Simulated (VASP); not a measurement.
# CaO in VASP: further runs

CaO is run at these levels: HSE06, r2SCAN, PBE; tasks: single point.

Everything below comes from runs of VASP 6.6.1. Logs are shortened: lines on timing, memory, paths and dates and some standing lists are left out, and cuts for length are marked.

### 1 The cell of the first run

It takes space group P6_3/mmc (No. 194, hexagonal). The conventional cell has a = 3.981 Å, b = 3.981 Å, c = 4.747 Å, α = 90.00°, β = 90.00°, γ = 120.00°. Within 3.0 Å of Ca (site symmetry -6m2) lie 5 O at 2.30 to 2.37 Å. Within 3.0 Å of O (site symmetry -6m2) lie 5 Ca at 2.30 to 2.37 Å.

### 2 Single point, HSE06 (uniaxial z strain -0.5%)

Contents of POSCAR:

```
CaO
1.0
    3.9808379968      0.0000000000      0.0000000000
   -1.9904189984      3.4475068336      0.0000000000
    0.0000000000      0.0000000000      4.7465918465
Ca O
2 2
Direct
    0.3333333333      0.6666666667     -0.0625000000
    0.6666666667      0.3333333333      0.4375000000
    0.3333333333      0.6666666667      0.4375000000
    0.6666666667      0.3333333333      0.9375000000
```

Contents of INCAR.step1:

```
PREC = Accurate
ENCUT = 520
EDIFF = 1E-5
ISMEAR = 0
SIGMA = 0.01
LREAL = False
LASPH = True
NELM = 80
ALGO = Normal
ISIF = 2
LWAVE = True
LCHARG = False
NBANDS = 24
GGA = PE
KPAR = 4
```

Contents of INCAR.step2:

```
PREC = Accurate
ENCUT = 520
EDIFF = 1E-7
ISMEAR = 0
SIGMA = 0.01
LREAL = False
LASPH = True
NELM = 80
ALGO = Normal
ISIF = 2
LWAVE = False
LCHARG = False
GGA = PE
LHFCALC = True
HFSCREEN = 0.2079
PRECFOCK = Normal
NBANDS = 24
ISTART = 1
KPAR = 4
```

Contents of KPOINTS:

```
regular mesh
0
Gamma
  6 6 4
```

Potentials or basis: VASP PAW PBE potentials, release 64 (Ca_sv, O).

Launch:

```sh
cat potpaw_PBE.64/Ca_sv/POTCAR potpaw_PBE.64/O/POTCAR > POTCAR
cp INCAR.step1 INCAR
mpirun -np 4 vasp_std > vasp.out
cp INCAR.step2 INCAR
mpirun -np 4 vasp_std > vasp.out
```

OUTCAR:

```text
PREC = Accurate
   ENCUT = 520
   EDIFF = 1E-7
   ISMEAR = 0
   LREAL = False
   LASPH = True
   NELM = 80
   ISIF = 2
   GGA = PE
   LHFCALC = True
   HFSCREEN = 0.2079
   PRECFOCK = Normal
   ISTART = 1

 ion  position               nearest neighbor table
   1  0.333  0.667  0.938-   4 2.30   4 2.30   4 2.30   3 2.37   3 2.37
   2  0.667  0.333  0.438-   3 2.30   3 2.30   3 2.30   4 2.37   4 2.37
   3  0.333  0.667  0.438-   2 2.30   2 2.30   2 2.30   1 2.37   1 2.37
   4  0.667  0.333  0.938-   1 2.30   1 2.30   1 2.30   2 2.37   2 2.37

  LATTYP: Found a hexagonal cell.
 ALAT       =     3.9808379968
 C/A-ratio  =     1.1923599630

  Lattice vectors:

 A1 = (   3.9808379968,   0.0000000000,   0.0000000000)
 A2 = (  -1.9904189984,   3.4475068336,   0.0000000000)
 A3 = (   0.0000000000,   0.0000000000,   4.7465918465)

Analysis of symmetry for initial positions (statically):
=====================================================================
 Subroutine PRICEL returns:
 Original cell was already a primitive cell.

 Routine SETGRP: Setting up the symmetry group for a
 hexagonal supercell.

 Subroutine GETGRP returns: Found 24 space group operations
 (whereof  6 operations were pure point group operations)
 out of a pool of 24 trial point group operations.

The static configuration has the point symmetry C_3v.
 The point group associated with its full space group is D_6h.

Analysis of symmetry for dynamics (positions and initial velocities):
=====================================================================
 Subroutine PRICEL returns:
 Original cell was already a primitive cell.

 Routine SETGRP: Setting up the symmetry group for a
 hexagonal supercell.

 Subroutine GETGRP returns: Found 24 space group operations
 (whereof  6 operations were pure point group operations)
 out of a pool of 24 trial point group operations.

The dynamic configuration has the point symmetry C_3v.
 The point group associated with its full space group is D_6h.

 Subroutine INISYM returns: Found 24 space group operations
 (whereof  6 operations are pure point group operations),
 and found     1 'primitive' translations

----------------------------------------------------------------------------------------

                                     Primitive cell

  volume of cell :      65.1421

  direct lattice vectors                    reciprocal lattice vectors
     3.980837997  0.000000000  0.000000000     0.251203390  0.145032345  0.000000000
    -1.990418998  3.447506834  0.000000000     0.000000000  0.290064690  0.000000000
     0.000000000  0.000000000  4.746591847     0.000000000  0.000000000  0.210677478

  length of vectors
     3.980837997  3.980837997  4.746591847     0.290064690  0.290064690  0.210677478

  position of ions in fractional coordinates (direct lattice)
     0.333333333  0.666666667  0.937500000
     0.666666667  0.333333333  0.437500000
     0.333333333  0.666666667  0.437500000
     0.666666667  0.333333333  0.937500000

  ion indices of the primitive-cell ions
   primitive index   ion index
                 1           1
                 2           2
                 3           3
                 4           4

----------------------------------------------------------------------------------------

 KPOINTS: regular mesh

Automatic generation of k-mesh.
 Grid dimensions read from file:
 generate k-points for:    6    6    4

 Generating k-lattice:

  Cartesian coordinates                     Fractional coordinates (reciprocal lattice)
     0.041867232  0.024172057  0.000000000     0.166666667 -0.000000000  0.000000000
     0.000000000  0.048344115  0.000000000     0.000000000  0.166666667  0.000000000
     0.000000000  0.000000000  0.052669370     0.000000000  0.000000000  0.250000000

  Length of vectors
     0.048344115  0.048344115  0.052669370

  Shift w.r.t. Gamma in fractional coordinates (k-lattice)
     0.000000000  0.000000000  0.000000000

 Subroutine IBZKPT returns following result:
 ===========================================

 Found     21 irreducible k-points:

 Following reciprocal coordinates:
            Coordinates               Weight
  0.000000  0.000000  0.000000      1.000000
  0.166667 -0.000000  0.000000      6.000000
  0.333333 -0.000000  0.000000      6.000000
  0.500000 -0.000000  0.000000      3.000000
  0.166667  0.166667  0.000000      6.000000
  0.333333  0.166667  0.000000     12.000000
[... 13 lines left out ...]
  0.333333  0.166667  0.500000     12.000000
  0.333333  0.333333  0.500000      2.000000
   k-points           NKPTS =     21   k-points in BZ     NKDIM =    144   number of bands    NBANDS=     24
   number of dos      NEDOS =    301   number of ions     NIONS =      4
   total plane-waves  NPLWV =  32400
   dimension x,y,z NGX =    30 NGY =   30 NGZ =   36
   dimension x,y,z NGXF=    60 NGYF=   60 NGZF=   72
   ions per type =               2   2
   NGX,Y,Z   is equivalent  to a cutoff of  12.53, 12.53, 12.61 a.u.
   NGXF,Y,Z  is equivalent  to a cutoff of  25.06, 25.06, 25.22 a.u.
 SYSTEM =  unknown system
   PREC   = accura    normal or accurate (medium, high low for compatibility)
   ISTART =      1    job   : 0-new  1-cont  2-samecut
   ICHARG =      0    charge: 1-file 2-atom 10-const
   ISPIN  =      1    spin polarized calculation?
   LNONCOLLINEAR =      F non collinear calculations
   LSORBIT =      F    spin-orbit coupling
   LASPH  =      T    aspherical Exc in radial PAW
   ENCUT  =  520.0 eV  38.22 Ry    6.18 a.u.   7.40  7.40  8.83*2*pi/ulx,y,z
   NELM   =     80;   NELMIN=  2; NELMDL=  0     # of ELM steps
   EDIFF  = 0.1E-06   stopping-criterion for ELM
   LREAL  =      F    real-space projection
   EDIFFG = 0.1E-05   stopping-criterion for IOM
   NSW    =      0    number of steps for IOM
   IBRION =     -1    ionic relax: 0-MD 1-quasi-New 2-CG
   NFREE  =      0    steps in history (QN), initial steepest desc. (CG)
   ISIF   =      2    stress and relaxation
   ISYM   =      3    0-nonsym 1-usesym 2-fastsym
   POTIM  = 0.5000    time-step for ionic-motion
   TEBEG  =    0.0;   TEEND  =   0.0 temperature during run
   PSTRESS=    0.0 pullay stress
   NELECT =      32.0000    total number of electrons
   NUPDOWN=      -1.0000    fix difference up-down
   EMIN   =  10.00;   EMAX   =-10.00  energy-range for DOS
   EFERMI =   0.00;   METHOD = LEGACY
   ISMEAR =     0;   SIGMA  =   0.01  broadening in eV -4-tet -1-fermi 0-gaus
   EFERMI_NEDOS =   21; number of points for ismear=-14 and -15
   IALGO  =     38    algorithm
   IMIX   =      1    mixing-type and parameters
     AMIX     =   0.40;   BMIX     =  1.00
     AMIX_MAG =   1.60;   BMIX_MAG =  1.00
  volume/ion in A,a.u.               =      16.29       109.90
  Fermi-wavevector in a.u.,A,eV,Ry     =   1.291728  2.441011 22.702144  1.668561
  Thomas-Fermi vector in A             =   2.423480
   LORBIT       =      0    0 simple, 1 ext, 2 COOP (PROOUT), +10 PAW based schemes
   GGA     = PE    functional components
   LHFCALC =     T    Hartree Fock is set to
   PRECFOCK=normal    Normal, Fast or Accurate (Low or Medium for compatibility)
   ENCUT4O =  -1.0   cutoff for four orbital integrals eV
   NKREDX  =     1    reduce k-point grid by
   NKREDY  =     1    reduce k-point grid by
   NKREDZ  =     1    reduce k-point grid by
   AEXX    =    0.2500 exact exchange contribution
   HFSCREEN=    0.2079 screening length (either q_TF or 0.3 A-1)
   HFSCREENC=   0.2079 screening length for correlation (either q_TF or 0.3 A-1)
   ENCUTFOCK=  -1.0 apply spherical cutoff to Coloumb kernel
   IVDW    =     0    specifies the selected vdW correction
   LEPSILON=     F    determine dielectric tensor
   LRPA    =     F    only Hartree local field effects (RPA)
 non-spin polarized calculation
 Gauss-broadening in eV      SIGMA  =   0.01
  energy-cutoff  :      520.00
  volume of cell :       65.14
 maximum number of plane-waves:      1776
 NGX is ok and might be reduce to    30

 number of electron      32.0000009 magnetization

 Free energy of the ion-electron system (eV)
  ---------------------------------------------------
  ext. energy  EPLUGINS =         0.00000000
  ---------------------------------------------------
  free energy    TOTEN  =       -29.43158872 eV

  energy without entropy =      -29.43158872  energy(sigma->0) =      -29.43158872

 E-fermi :   0.4222     XC(G=0):  -7.7975

 val. band max:        0.3777529387   @ k =   0.0000   0.0000   0.0000
 cond. band min:       4.9403114312   @ k =   0.0000   0.0000   0.0000
 fundamental gap:      4.5625584925
 Fermi energy:         0.4222268077

 k-point     1 :       0.0000    0.0000    0.0000
  band No.  band energies     occupation
      1     -39.7715      2.00000
      2     -39.6264      2.00000
      3     -19.6877      2.00000
      4     -19.4151      2.00000
      5     -19.4151      2.00000
      6     -19.1936      2.00000
[... 16 lines left out ...]
     23      11.0598      0.00000
     24      11.0631      0.00000

 k-point     2 :       0.1667   -0.0000    0.0000
  band No.  band energies     occupation
      1     -39.7594      2.00000
      2     -39.6314      2.00000
      3     -19.6467      2.00000
      4     -19.5678      2.00000
      5     -19.4411      2.00000
      6     -19.3806      2.00000
[... 16 lines left out ...]
     23      10.5389      0.00000
     24      10.8616      0.00000

 k-point     3 :       0.3333   -0.0000    0.0000
  band No.  band energies     occupation
      1     -39.7300      2.00000
      2     -39.6463      2.00000
      3     -19.8363      2.00000
      4     -19.6836      2.00000
      5     -19.5430      2.00000
      6     -19.4889      2.00000
[... 16 lines left out ...]
     23      10.7173      0.00000
     24      10.9691      0.00000
[... 433 lines left out ...]
 k-point    20 :       0.3333    0.1667    0.5000
  band No.  band energies     occupation
      1     -39.6831      2.00000
      2     -39.6831      2.00000
      3     -20.2669      2.00000
      4     -20.2669      2.00000
      5     -19.3822      2.00000
      6     -19.3822      2.00000
[... 16 lines left out ...]
     23      11.1782      0.00000
     24      11.1782      0.00000

 k-point    21 :       0.3333    0.3333    0.5000
  band No.  band energies     occupation
      1     -39.6812      2.00000
      2     -39.6812      2.00000
      3     -20.3078      2.00000
      4     -20.3078      2.00000
      5     -19.4161      2.00000
      6     -19.4161      2.00000
[... 16 lines left out ...]
     23      11.2003      0.00000
     24      11.2003      0.00000

------------------------ aborting loop because EDIFF is reached ----------------------------------------

  FORCE on cell =-STRESS in cart. coord.  units (eV):
  Direction    XX          YY          ZZ          XY          YZ          ZX
  --------------------------------------------------------------------------------------
  -------------------------------------------------------------------------------------
  Total        0.4355898      0.4355898      0.7421118     -0.0000000      0.0000000      0.0000000
  in kB       10.7133857     10.7133857     18.2523331     -0.0000000      0.0000000      0.0000000
  external PRESSURE =      13.2263682 kB  Pullay stress =       0.0000000 kB

 VOLUME and BASIS-vectors are now :
 -----------------------------------------------------------------------------
  energy-cutoff  :      520.00
  volume of cell :       65.14
      direct lattice vectors                 reciprocal lattice vectors
     3.980837997  0.000000000  0.000000000     0.251203390  0.145032345  0.000000000
    -1.990418998  3.447506834  0.000000000     0.000000000  0.290064690  0.000000000
     0.000000000  0.000000000  4.746591847     0.000000000  0.000000000  0.210677478

 POSITION                                       TOTAL-FORCE (eV/Angst)
 -----------------------------------------------------------------------------------
     -0.00000      2.29834      4.44993        -0.000000     -0.000000     -0.000000
      1.99042      1.14917      2.07663         0.000000      0.000000      0.000000
     -0.00000      2.29834      2.07663        -0.000000     -0.000000     -0.000000
      1.99042      1.14917      4.44993        -0.000000      0.000000     -0.000000
 -----------------------------------------------------------------------------------
    total drift:                               -0.000000     -0.000000      0.000000

  FREE ENERGIE OF THE ION-ELECTRON SYSTEM (eV)
  ---------------------------------------------------
  free  energy   TOTEN  =       -29.4315887168 eV

  energy  without entropy=      -29.4315887168  energy(sigma->0) =      -29.43158872
```

Wall time 25 min (4 MPI ranks of AMD EPYC 9R45 (Zen 5), shared host); peak memory 0.3 GiB.

What came out:

| Item | Value |
| --- | --- |
| Free energy | -29.4316 eV |
| Pressure | 1.3 GPa |
| Band gap on the k mesh | 4.56 eV |

Caveat: the cell differs from its parent crystal (uniaxial z strain -0.5%); the structure was generated, so it needn't be the stable form of CaO; the PAW data sets were made with another functional, which shifts forces and pressure a little.

### 3 Single point, r2SCAN

This run uses another cell than the first one, of 16.37 Å³/atom.

Edit POSCAR of step 2 so:

```diff
@@ -4,3 +4,3 @@
    -1.9904189984      3.4475068336      0.0000000000
-    0.0000000000      0.0000000000      4.7465918465
+    0.0000000000      0.0000000000      4.7704440668
 Ca O
```

Contents of INCAR.step1:

```
SYSTEM = CaO
  PREC = Accurate
  ENCUT = 520
  ISMEAR = 0
  SIGMA = 0.01
  LREAL = .FALSE.
  LASPH = .TRUE.
  NELM = 80
  NBANDS = 24
  GGA = PE
  ALGO = Normal
  EDIFF = 1E-4
  LWAVE = .TRUE.
  LCHARG = .FALSE.
```

Contents of INCAR.step2:

```
SYSTEM = CaO
  PREC = Accurate
  ENCUT = 520
  EDIFF = 1E-6
  ISMEAR = 0
  SIGMA = 0.01
  LREAL = .FALSE.
  LASPH = .TRUE.
  NELM = 80
  ALGO = Normal
  ISIF = 2
  LWAVE = .FALSE.
  LCHARG = .FALSE.
  METAGGA = R2SCAN
  LMIXTAU = .TRUE.
  NBANDS = 24
  ISTART = 1
```

Contents of KPOINTS:

```
regular mesh
0
G
  12 12 6
  0 0 0
```

Potentials or basis: VASP PAW PBE potentials, release 64 (Ca_sv, O).

Launch:

```sh
cat potpaw_PBE.64/Ca_sv/POTCAR potpaw_PBE.64/O/POTCAR > POTCAR
cp INCAR.step1 INCAR
mpirun -np 1 vasp_std > vasp.out
cp INCAR.step2 INCAR
mpirun -np 1 vasp_std > vasp.out
```

Run time: 3.5 min. Hardware: 1 thread of AMD EPYC 9R45 (Zen 5), shared host; peak memory 0.21 GiB.

The run converged. Its results:

```yaml
Free_energy: -38.4866 eV
Pressure: 1.0 GPa
Band_gap_on_the_k_mesh: 3.61 eV
```

Stress tensor (GPa, compression positive):
```
1.01 0.00 0.00
0.00 1.01 0.00
0.00 0.00 0.91
```

Levels at points of the mesh, in eV from the valence-band top:
| k point | band 14 | band 15 | band 16 | band 17 | band 18 | band 19 |
| --- | --- | --- | --- | --- | --- | --- |
| (0.00, 0.00, 0.00) | -1.17 | -1.08 | 0.00 | 3.61 | 6.82 | 6.82 |
| (0.50, 0.00, 0.00) | -0.83 | -0.58 | -0.38 | 5.13 | 5.80 | 5.88 |
| (0.00, 0.00, 0.50) | -1.30 | -1.30 | -1.30 | 5.44 | 5.44 | 8.50 |
| (0.50, 0.00, 0.50) | -1.07 | -0.75 | -0.75 | 5.83 | 5.83 | 8.02 |

Caveat: the structure was generated, so it needn't be the stable form of CaO; the PAW data sets were made with another functional, which shifts forces and pressure a little. A k mesh can miss the band edges.

### 4 Single point, PBE (shear xy strain +2.5%)

Contents of INCAR:

```
PREC = Accurate
ENCUT = 520
EDIFF = 1E-7
ISMEAR = -1
SIGMA = 0.02
LREAL = F
LASPH = T
NELM = 80
ALGO = Normal
ISIF = 2
LWAVE = F
LCHARG = F
GGA = PE
NBANDS = 24
```

Contents of KPOINTS:

```
Automatic mesh
0
Gamma
  12 12 6
```

Contents of POSCAR:

```
CaO
1.0
    3.9808379968      0.0497604750      0.0000000000
   -1.9473251630      3.4226265961      0.0000000000
    0.0000000000      0.0000000000      4.7704440668
Ca O
2 2
Direct
    0.3299086590      0.6667834163     -0.0625000000
    0.6700913410      0.3332165837      0.4375000000
    0.3306948290      0.6667529424      0.4375000000
    0.6693051710      0.3332470576      0.9375000000
```

Launch:

```sh
cat potpaw_PBE.64/Ca_sv/POTCAR potpaw_PBE.64/O/POTCAR > POTCAR
mpirun -np 1 vasp_std > vasp.out
```

Run time: 4.4 min. Hardware: 1 thread of AMD EPYC 9R45 (Zen 5), shared host; peak memory 0.44 GiB.

The run converged. Its results:

- Free energy: -25.3364 eV
- Pressure: 2.3 GPa
- Band gap on the k mesh: 3.19 eV

Forces on the atoms (eV/Å):
```
Ca  -0.003  0.000  0.000
Ca   0.003  0.000  0.000
O   -0.002  0.000  0.000
O    0.002  0.000  0.000
```

Stress tensor (GPa, compression positive):
```
 2.08 -0.32  0.00
-0.32  2.14  0.00
 0.00  0.00  2.61
```

Levels at points of the mesh, in eV from the valence-band top:
| k point | band 13 | band 14 | band 15 | band 16 | band 17 | band 18 | band 19 | band 20 |
| --- | --- | --- | --- | --- | --- | --- | --- | --- |
| (0.00, 0.00, 0.00) | -1.18 | -1.15 | -1.09 | 0.00 | 3.19 | 6.09 | 6.22 | 7.74 |
| (0.50, 0.00, 0.00) | -0.85 | -0.84 | -0.60 | -0.39 | 4.65 | 5.34 | 5.34 | 7.62 |
| (0.00, 0.50, 0.00) | -0.86 | -0.84 | -0.60 | -0.39 | 4.70 | 5.26 | 5.27 | 7.66 |
| (0.50, 0.50, 0.00) | -0.87 | -0.82 | -0.60 | -0.39 | 4.73 | 5.18 | 5.21 | 7.70 |
| (0.00, 0.00, 0.50) | -1.31 | -1.31 | -1.29 | -1.29 | 5.00 | 5.00 | 7.78 | 7.78 |
| (0.50, 0.00, 0.50) | -1.08 | -1.08 | -0.76 | -0.76 | 5.35 | 5.35 | 7.39 | 7.39 |
| (0.00, 0.50, 0.50) | -1.07 | -1.07 | -0.77 | -0.77 | 5.37 | 5.37 | 7.35 | 7.35 |
| (0.50, 0.50, 0.50) | -1.06 | -1.06 | -0.77 | -0.77 | 5.39 | 5.39 | 7.30 | 7.30 |

Caveat: the cell differs from its parent crystal (shear xy strain +2.5%); the structure was generated, so it needn't be the stable form of CaO. A k mesh can miss the band edges.

### 5 Summary

```tsv
level	cell	k mesh	smearing	grid for exact exchange (PRECFOCK)	share of exact exchange	screening parameter	gap on the mesh (eV)	pressure (GPa)
HSE06	a = 3.981, b = 3.981, c = 4.747 Å, angles 90.0, 90.0, 120.0°, 4 atoms, atomic positions A	6 × 6 × 4	gaussian 0.01 eV	Normal	0.25	0.2079 1/Å	4.56	1.3
r2SCAN	a = 3.981, b = 3.981, c = 4.770 Å, angles 90.0, 90.0, 120.0°, 4 atoms, atomic positions A	12 × 12 × 6	gaussian 0.01 eV	-	-	-	3.61	1.0
PBE	a = 3.981, b = 3.938, c = 4.770 Å, angles 90.0, 90.0, 118.9°, 4 atoms, atomic positions B	12 × 12 × 6	fermi-dirac 0.02 eV	-	-	-	3.19	2.3
```

Alike in all rows: task single point; potentials or basis VASP PAW PBE potentials, release 64 (Ca_sv, O); no spin polarisation; cutoff (eV) 520.

Caveats: the structure was generated, so it needn't be the stable form of CaO; the PAW data sets were made with another functional, which shifts forces and pressure a little (at least some runs).

Total energies depend on the potentials used, so only differences within one code and one set of settings carry meaning.
